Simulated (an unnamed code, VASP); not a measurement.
**Two plane-wave programs on GaP**

```
Ga P
1.0
     2.75256    2.75256    0.00000
    -2.75256    2.75256    0.00000
     0.11678    0.11678    5.50512
Ga P
2 2
Direct
  0.99724 0.00000 0.00010
  0.49724 0.50000 0.50010
  0.50276 0.00000 0.74990
  0.00276 0.50000 0.24990
```

Change from the starting cell: shear of c along a, cell held, atoms relaxed: +3.0 %.

Alike in both runs: functional PBE; k mesh 8 × 8 × 6; occupations gaussian, width 0.02 eV; no spin polarisation.

The unnamed code relaxed the structure, and its values are those at the end. VASP's run is a single point on that final structure, the one shown.

|  | VASP | unnamed code |
| --- | --- | --- |
| version | VASP 6.6.1 | unnamed code |
| potentials or method | VASP PAW PBE potentials, release 64 (Ga_d, P), cutoff 520 eV | scalar-relativistic, plane waves, PAW |
| valence electrons in the cell | 36 | 36 |

The unnamed code gave:

| Property | Result |
| --- | --- |
| gap on the k mesh at the Fermi level (eV) | 1.27 |
| least direct gap on the mesh (eV) | 1.45 |
| pressure (GPa) | 0.1 |

**Question.** What did VASP give for the same quantities?

**Answer.** gap on the k mesh at the Fermi level (eV): 1.27; least direct gap on the mesh (eV): 1.44; pressure (GPa): 0.1.

The unnamed code's warnings: stress scf threshold loose.

Run times:

|  | unnamed code | VASP |
| --- | --- | --- |
| wall time | 58 s | not given |
| run on | 1 thread | 1 core |
| processor | Arm Neoverse V2 | Intel Xeon 6975P-C |
| launch command | `dft run input.yaml --threads 1 --pin off --max-ram 2560MiB --backend cpu --events-out ev --progress --plain --runs-dir out` | `mpirun -np 1 vasp_std > vasp.out` |

Each run was timed once on a shared host, so it is rough. The unnamed code's time covers its whole relaxation, of 3 steps. The unnamed code was a development build.
